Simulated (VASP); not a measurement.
# AgCl (Pm-3m) in VASP: a series of runs

AgCl is run at these levels: PBEsol; tasks: electric field gradients.

Program: VASP 6.6.1. These are calculated values, not measurements. Logs are shortened: lines on timing, memory, paths and dates and some standing lists are left out, and cuts for length are marked.

## Step 1: The cell of the first run

The structure is cubic, space group Pm-3m (No. 221). Conventional cell: a = 3.411 Å, b = 3.411 Å, c = 3.411 Å, α = 90.00°, β = 90.00°, γ = 90.00°. Within 3.9 Å of Ag (site symmetry m-3m) lie 8 Cl at 2.95 Å and 6 Ag at 3.41 Å. Cl (site symmetry m-3m) has 8 Ag at 2.95 Å and 6 Cl at 3.41 Å within 3.9 Å.

## Step 2: Electric field gradients, PBEsol (19.84 Å³/atom)

INCAR

```
SYSTEM = AgCl
PREC     = Accurate       ! precision mode
ENCUT    = 520            ! plane-wave cutoff, eV
EDIFF    = 1E-8           ! SCF threshold, eV
ISMEAR   = -1             ! smearing method
SIGMA    = 0.01           ! smearing width, eV
LREAL    = .FALSE.        ! projectors in reciprocal space
LASPH    = .TRUE.         ! aspherical terms in the spheres
NELM     = 60             ! most SCF steps
ALGO     = Normal         ! electronic algorithm
ISIF     = 2              ! what is computed and relaxed
LWAVE    = .FALSE.        ! write WAVECAR
LCHARG   = .FALSE.        ! write CHGCAR
GGA      = PS             ! functional
LEFG     = .TRUE.       
NBANDS   = 16             ! bands
```

KPOINTS

```
regular mesh
0
G
  9 9 9
  0 0 0
```

POSCAR

```
AgCl
1.0
    3.4109255069      0.0000000000      0.0000000000
    0.0000000000      3.4109255069      0.0000000000
    0.0000000000      0.0000000000      3.4109255069
Ag Cl
1 1
Direct
    0.0000000000      0.0000000000      0.0000000000
    0.5000000000      0.5000000000      0.5000000000
```

Potentials or basis: VASP PAW PBE potentials, release 64 (Ag, Cl).

Command:

```console
> cat potpaw_PBE.64/Ag/POTCAR potpaw_PBE.64/Cl/POTCAR > POTCAR
> mpirun -np 1 vasp_std > vasp.out
```

OUTCAR:

```text
SYSTEM = AgCl
   PREC = Accurate
   ENCUT = 520
   EDIFF = 1E-8
   ISMEAR = -1
   LREAL = .FALSE.
   LASPH = .TRUE.
   NELM = 60
   ISIF = 2
   GGA = PS

 ion  position               nearest neighbor table
   1  0.000  0.000  0.000-   2 2.95   2 2.95   2 2.95   2 2.95   2 2.95   2 2.95   2 2.95   2 2.95

   2  0.500  0.500  0.500-   1 2.95   1 2.95   1 2.95   1 2.95   1 2.95   1 2.95   1 2.95   1 2.95

  LATTYP: Found a simple cubic cell.
 ALAT       =     3.4109255069

  Lattice vectors:

 A1 = (   3.4109255069,   0.0000000000,   0.0000000000)
 A2 = (   0.0000000000,   3.4109255069,   0.0000000000)
 A3 = (   0.0000000000,   0.0000000000,   3.4109255069)

Analysis of symmetry for initial positions (statically):
=====================================================================
 Subroutine PRICEL returns:
 Original cell was already a primitive cell.

 Routine SETGRP: Setting up the symmetry group for a
 simple cubic supercell.

 Subroutine GETGRP returns: Found 48 space group operations
 (whereof 48 operations were pure point group operations)
 out of a pool of 48 trial point group operations.

The static configuration has the point symmetry O_h .

Analysis of symmetry for dynamics (positions and initial velocities):
=====================================================================
 Subroutine PRICEL returns:
 Original cell was already a primitive cell.

 Routine SETGRP: Setting up the symmetry group for a
 simple cubic supercell.

 Subroutine GETGRP returns: Found 48 space group operations
 (whereof 48 operations were pure point group operations)
 out of a pool of 48 trial point group operations.

The dynamic configuration has the point symmetry O_h .

 Subroutine INISYM returns: Found 48 space group operations
 (whereof 48 operations are pure point group operations),
 and found     1 'primitive' translations

----------------------------------------------------------------------------------------

                                     Primitive cell

  volume of cell :      39.6841

  direct lattice vectors                    reciprocal lattice vectors
     3.410925507  0.000000000  0.000000000     0.293175561  0.000000000  0.000000000
     0.000000000  3.410925507  0.000000000     0.000000000  0.293175561  0.000000000
     0.000000000  0.000000000  3.410925507     0.000000000  0.000000000  0.293175561

  length of vectors
     3.410925507  3.410925507  3.410925507     0.293175561  0.293175561  0.293175561

  position of ions in fractional coordinates (direct lattice)
     0.000000000  0.000000000  0.000000000
     0.500000000  0.500000000  0.500000000

  ion indices of the primitive-cell ions
   primitive index   ion index
                 1           1
                 2           2

----------------------------------------------------------------------------------------

 KPOINTS: regular mesh

Automatic generation of k-mesh.
 Grid dimensions read from file:
 generate k-points for:    9    9    9

 Generating k-lattice:

  Cartesian coordinates                     Fractional coordinates (reciprocal lattice)
     0.032575062  0.000000000  0.000000000     0.111111111  0.000000000  0.000000000
     0.000000000  0.032575062  0.000000000     0.000000000  0.111111111  0.000000000
     0.000000000  0.000000000  0.032575062     0.000000000  0.000000000  0.111111111

  Length of vectors
     0.032575062  0.032575062  0.032575062

  Shift w.r.t. Gamma in fractional coordinates (k-lattice)
     0.000000000  0.000000000  0.000000000

 Subroutine IBZKPT returns following result:
 ===========================================

 Found     35 irreducible k-points:

 Following reciprocal coordinates:
            Coordinates               Weight
  0.000000  0.000000  0.000000      1.000000
  0.111111  0.000000  0.000000      6.000000
  0.222222  0.000000  0.000000      6.000000
  0.333333  0.000000  0.000000      6.000000
  0.444444  0.000000  0.000000      6.000000
  0.111111  0.111111  0.000000     12.000000
[... 16 lines left out ...]
  0.333333  0.333333  0.111111     24.000000
  0.444444  0.333333  0.111111     48.000000
 [... further k-points ...]
   k-points           NKPTS =     35   k-points in BZ     NKDIM =     35   number of bands    NBANDS=     16
   number of dos      NEDOS =    301   number of ions     NIONS =      2
   total plane-waves  NPLWV =  21952
   dimension x,y,z NGX =    28 NGY =   28 NGZ =   28
   dimension x,y,z NGXF=    56 NGYF=   56 NGZF=   56
   ions per type =               1   1
   NGX,Y,Z   is equivalent  to a cutoff of  13.65, 13.65, 13.65 a.u.
   NGXF,Y,Z  is equivalent  to a cutoff of  27.29, 27.29, 27.29 a.u.
 SYSTEM =  AgCl
   PREC   = accura    normal or accurate (medium, high low for compatibility)
   ISTART =      0    job   : 0-new  1-cont  2-samecut
   ICHARG =      2    charge: 1-file 2-atom 10-const
   ISPIN  =      1    spin polarized calculation?
   LNONCOLLINEAR =      F non collinear calculations
   LSORBIT =      F    spin-orbit coupling
   LASPH  =      T    aspherical Exc in radial PAW
   ENCUT  =  520.0 eV  38.22 Ry    6.18 a.u.   6.34  6.34  6.34*2*pi/ulx,y,z
   NELM   =     60;   NELMIN=  2; NELMDL= -5     # of ELM steps
   EDIFF  = 0.1E-07   stopping-criterion for ELM
   LREAL  =      F    real-space projection
   EDIFFG = 0.1E-06   stopping-criterion for IOM
   NSW    =      0    number of steps for IOM
   IBRION =     -1    ionic relax: 0-MD 1-quasi-New 2-CG
   NFREE  =      0    steps in history (QN), initial steepest desc. (CG)
   ISIF   =      2    stress and relaxation
   ISYM   =      2    0-nonsym 1-usesym 2-fastsym
   POTIM  = 0.5000    time-step for ionic-motion
   TEBEG  =    0.0;   TEEND  =   0.0 temperature during run
   PSTRESS=    0.0 pullay stress
   NELECT =      18.0000    total number of electrons
   NUPDOWN=      -1.0000    fix difference up-down
   EMIN   =  10.00;   EMAX   =-10.00  energy-range for DOS
   EFERMI =   0.00;   METHOD = LEGACY
   ISMEAR =    -1;   SIGMA  =   0.01  broadening in eV -4-tet -1-fermi 0-gaus
   EFERMI_NEDOS =   21; number of points for ismear=-14 and -15
   IALGO  =     38    algorithm
   IMIX   =      4    mixing-type and parameters
     AMIX     =   0.40;   BMIX     =  1.00
     AMIX_MAG =   1.60;   BMIX_MAG =  1.00
  volume/ion in A,a.u.               =      19.84       133.90
  Fermi-wavevector in a.u.,A,eV,Ry     =   1.257844  2.376980 21.526749  1.582171
  Thomas-Fermi vector in A             =   2.391483
   LORBIT       =      0    0 simple, 1 ext, 2 COOP (PROOUT), +10 PAW based schemes
   GGA     = PS    functional components
   LHFCALC =     F    Hartree Fock is set to
   AEXX    =    0.0000 exact exchange contribution
   IVDW    =     0    specifies the selected vdW correction
   LEPSILON=     F    determine dielectric tensor
   LRPA    =     F    only Hartree local field effects (RPA)
 non-spin polarized calculation
  energy-cutoff  :      520.00
  volume of cell :       39.68
 maximum number of plane-waves:      1085
 NGX is ok and might be reduce to    28

 number of electron      18.0000004 magnetization

 Free energy of the ion-electron system (eV)
  ---------------------------------------------------
  ext. energy  EPLUGINS =         0.00000000
  ---------------------------------------------------
  free energy    TOTEN  =        -5.78602290 eV

  energy without entropy =       -5.78602290  energy(sigma->0) =       -5.78602290

 E-fermi :   4.2568     XC(G=0): -10.7250

 val. band max:        4.0107343305   @ k =   0.4444   0.0000   0.0000
 cond. band min:       4.4588640591   @ k =   0.0000   0.0000   0.0000
 fundamental gap:      0.4481297285
 Fermi energy:         4.2568251099

 k-point     1 :       0.0000    0.0000    0.0000
  band No.  band energies     occupation
      1     -10.6563      2.00000
      2       1.2016      2.00000
      3       1.2016      2.00000
      4       2.2012      2.00000
      5       2.2012      2.00000
      6       2.2012      2.00000
[... 8 lines left out ...]
     15      17.6901      0.00000
     16      20.4759      0.00000
[... 419 lines left out ...]
 k-point    24 :       0.4444    0.3333    0.1111
  band No.  band energies     occupation
      1      -9.8889      2.00000
      2      -0.2084      2.00000
      3       0.3762      2.00000
      4       1.5616      2.00000
      5       1.7324      2.00000
      6       1.9262      2.00000
[... 8 lines left out ...]
     15      18.0654      0.00000
     16      20.0394      0.00000

 [... further k-points ...]

------------------------ aborting loop because EDIFF is reached ----------------------------------------

  FORCE on cell =-STRESS in cart. coord.  units (eV):
  Direction    XX          YY          ZZ          XY          YZ          ZX
  --------------------------------------------------------------------------------------
  -------------------------------------------------------------------------------------
  Total       -0.9609398     -0.9609398     -0.9609398      0.0000000      0.0000000     -0.0000000
  in kB      -38.7962766    -38.7962766    -38.7962766      0.0000000      0.0000000     -0.0000000
  external PRESSURE =     -38.7962766 kB  Pullay stress =       0.0000000 kB

 VOLUME and BASIS-vectors are now :
 -----------------------------------------------------------------------------
  energy-cutoff  :      520.00
  volume of cell :       39.68
      direct lattice vectors                 reciprocal lattice vectors
     3.410925507  0.000000000  0.000000000     0.293175561  0.000000000  0.000000000
     0.000000000  3.410925507  0.000000000     0.000000000  0.293175561  0.000000000
     0.000000000  0.000000000  3.410925507     0.000000000  0.000000000  0.293175561

 POSITION                                       TOTAL-FORCE (eV/Angst)
 -----------------------------------------------------------------------------------
      0.00000      0.00000      0.00000         0.000000      0.000000      0.000000
      1.70546      1.70546      1.70546         0.000000      0.000000      0.000000
 -----------------------------------------------------------------------------------
    total drift:                               -0.000000      0.000000      0.000000

  FREE ENERGIE OF THE ION-ELECTRON SYSTEM (eV)
  ---------------------------------------------------
  free  energy   TOTEN  =        -5.7860229037 eV

  energy  without entropy=       -5.7860229037  energy(sigma->0) =       -5.78602290

 Electric field gradients (V/A^2)
---------------------------------------------------------------------
 ion       V_xx      V_yy      V_zz      V_xy      V_xz      V_yz
---------------------------------------------------------------------
   1       0.000     0.000    -0.000     0.000    -0.000    -0.000
   2      -0.000    -0.000    -0.000    -0.000     0.000     0.000
---------------------------------------------------------------------

 Electric field gradients after diagonalization (V/A^2)
 (convention: |V_zz| > |V_xx| > |V_yy|)
----------------------------------------------------------------------
 ion       V_xx      V_yy      V_zz     asymmetry (V_yy - V_xx)/ V_zz
----------------------------------------------------------------------
   1      -0.000     0.000     0.000       1.533
   2      -0.000    -0.000    -0.000      -0.914
----------------------------------------------------------------------

           NMR quadrupolar parameters

 Cq : quadrupolar parameter    Cq=e*Q*V_zz/h
 eta: asymmetry parameters     (V_yy - V_xx)/ V_zz
 Q  : nuclear electric quadrupole moment in mb (millibarn)
----------------------------------------------------------------------
 ion       Cq(MHz)       eta       Q (mb)
----------------------------------------------------------------------
   1       0.000       1.533       1.000
   2      -0.000      -0.914       1.000
----------------------------------------------------------------------
```

Run time: 8.4 s. Hardware: 1 thread of Intel Xeon 6975P-C (Granite Rapids), shared host; peak memory 0.16 GiB.

What came out:

- Free energy: -5.7860 eV
- Pressure: -3.9 GPa
- Band gap on the k mesh: 0.45 eV (least direct gap 2.00 eV)
- Largest electric field gradient by atom: under 0.05 V/Å² on every atom

Caveat: the cell stands under tension; semilocal functionals underestimate gaps, and a narrow one can read as zero; the PAW data sets were made with another functional, which shifts forces and pressure a little; an odd mesh through Γ misses points on the zone boundary, where band edges can lie.

## Step 3: Electric field gradients, PBEsol (19.84 Å³/atom)

INCAR

```
ALGO = Normal
EDIFF = 1E-8
ENCUT = 520
GGA = PS
ISIF = 2
ISMEAR = -1
LASPH = T
LCHARG = F
LEFG = T
LREAL = F
LWAVE = F
NBANDS = 16
NELM = 80
PREC = Accurate
SIGMA = 0.01
```

KPOINTS

```
k-points
0
Gamma
  9 9 9
```

POSCAR is that of step 2.

Potentials or basis: VASP PAW PBE potentials, release 64 (Ag, Cl).

Command:

```console
> cat potpaw_PBE.64/Ag/POTCAR potpaw_PBE.64/Cl/POTCAR > POTCAR
> mpirun -np 1 vasp_std > vasp.out
```

OUTCAR:

```text
EDIFF = 1E-8
   ENCUT = 520
   GGA = PS
   ISIF = 2
   ISMEAR = -1
   LASPH = T
   LREAL = F
   NELM = 80
   PREC = Accurate

 ion  position               nearest neighbor table
   1  0.000  0.000  0.000-   2 2.95   2 2.95   2 2.95   2 2.95   2 2.95   2 2.95   2 2.95   2 2.95

   2  0.500  0.500  0.500-   1 2.95   1 2.95   1 2.95   1 2.95   1 2.95   1 2.95   1 2.95   1 2.95

  LATTYP: Found a simple cubic cell.
 ALAT       =     3.4109255069

  Lattice vectors:

 A1 = (   3.4109255069,   0.0000000000,   0.0000000000)
 A2 = (   0.0000000000,   3.4109255069,   0.0000000000)
 A3 = (   0.0000000000,   0.0000000000,   3.4109255069)

[... 667 lines left out ...]
  free  energy   TOTEN  =        -5.7860229037 eV

  energy  without entropy=       -5.7860229037  energy(sigma->0) =       -5.78602290

 Electric field gradients (V/A^2)
---------------------------------------------------------------------
 ion       V_xx      V_yy      V_zz      V_xy      V_xz      V_yz
---------------------------------------------------------------------
   1       0.000     0.000    -0.000     0.000    -0.000    -0.000
   2      -0.000    -0.000    -0.000    -0.000     0.000     0.000
---------------------------------------------------------------------

 Electric field gradients after diagonalization (V/A^2)
 (convention: |V_zz| > |V_xx| > |V_yy|)
----------------------------------------------------------------------
 ion       V_xx      V_yy      V_zz     asymmetry (V_yy - V_xx)/ V_zz
----------------------------------------------------------------------
   1      -0.000     0.000     0.000       1.533
   2      -0.000    -0.000    -0.000      -0.914
----------------------------------------------------------------------

           NMR quadrupolar parameters

 Cq : quadrupolar parameter    Cq=e*Q*V_zz/h
 eta: asymmetry parameters     (V_yy - V_xx)/ V_zz
 Q  : nuclear electric quadrupole moment in mb (millibarn)
----------------------------------------------------------------------
 ion       Cq(MHz)       eta       Q (mb)
----------------------------------------------------------------------
   1       0.000       1.533       1.000
   2      -0.000      -0.914       1.000
----------------------------------------------------------------------
```

stdout:

```text
POSCAR found type information on POSCAR AgCl
 POSCAR found :  2 types and       2 ions
 scaLAPACK will be used
 -----------------------------------------------------------------------------
|                                                                             |
|                                                                             |
|     You enforced a specific xc type in the INCAR file but a different       |
|     I HOPE YOU KNOW WHAT YOU ARE DOING!                                     |
|                                                                             |
 -----------------------------------------------------------------------------

 LDA part: xc-table for (Slater+PW92), standard interpolation
 POSCAR, INCAR and KPOINTS ok, starting setup
 FFT: planning ... GRIDC
 FFT: planning ... GRID_SOFT
 FFT: planning ... GRID
 WAVECAR not read
 entering main loop
ion   1

ion   2
```

Run time: 8.4 s. Hardware: 1 thread of Intel Xeon 6975P-C (Granite Rapids), shared host; peak memory 0.16 GiB.

What came out:

```yaml
Free_energy: -5.7860 eV
Pressure: -3.9 GPa
Band_gap_on_the_k_mesh: 0.45 eV (least direct gap 2.00 eV)
Largest_electric_field_gradient_by_atom: under 0.05 V/Å² on every atom
```

Levels at points of the mesh, in eV from the valence-band top:
```tsv
k point	band 6	band 7	band 8	band 9	band 10	band 11	band 12	band 13
(0.00, 0.00, 0.00)	-1.81	-1.56	-1.56	-1.56	0.45	9.31	9.31	13.68
```

Caveat: the cell stands under tension; semilocal functionals underestimate gaps, and a narrow one can read as zero; the PAW data sets were made with another functional, which shifts forces and pressure a little; an odd mesh through Γ misses points on the zone boundary, where band edges can lie.

(Part 1 of 3 ends here.)
